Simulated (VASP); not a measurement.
Ga5As2N3, 10 atoms in the cell. Symmetry: I-4m2, No. 119, tetragonal system. The conventional cell has a = 3.578 Å, b = 3.578 Å, c = 24.686 Å, α = 90.00°, β = 90.00°, γ = 90.00°. Ga (site symmetry 2mm) has 2 N at 2.07 Å and 2 As at 2.39 Å within 2.7 Å. Ga (site symmetry 2mm) has 4 N at 2.04 Å within 2.7 Å. Ga (site symmetry -4m2) has 4 As at 2.38 Å within 3.1 Å. As (site symmetry 2mm) has 4 Ga at 2.38 to 2.39 Å within 3.1 Å. N (site symmetry 2mm) has 4 Ga at 2.04 to 2.07 Å within 2.7 Å. Within 2.7 Å of N (site symmetry -4m2) lie 4 Ga at 2.04 Å. 

* Program: VASP 6.6.1
* Task: single point
* Functional: PBE
* Potentials or basis: VASP PAW PBE potentials, release 64 (Ga_d, As, N)
* Cutoff: 520 eV
* k mesh: 6 × 6 × 6
* Occupations: gaussian, width 0.2 eV
* Spin: no spin polarisation
* Dipole correction: no
* Further INCAR settings: ALGO = Normal; EDIFF = 1e-06; NBANDS = 56

Potentials or basis: VASP PAW PBE potentials, release 64 (Ga_d, As, N).

Launch:

```bash
$ cat potpaw_PBE.64/Ga_d/POTCAR potpaw_PBE.64/As/POTCAR potpaw_PBE.64/N/POTCAR > POTCAR
$ mpirun -np 1 vasp_std > vasp.out
```

Hardware: 1 thread of Intel(R) Xeon(R) Platinum 8488C (Sapphire Rapids), on a shared host.

Problem. How long does it take, and how much memory?

Solution. Run time: 3.9 min on 1 thread of Intel(R) Xeon(R) Platinum 8488C (Sapphire Rapids), on a shared host, peak memory 0.38 GiB. Counts: scf iterations 16, k points 30.
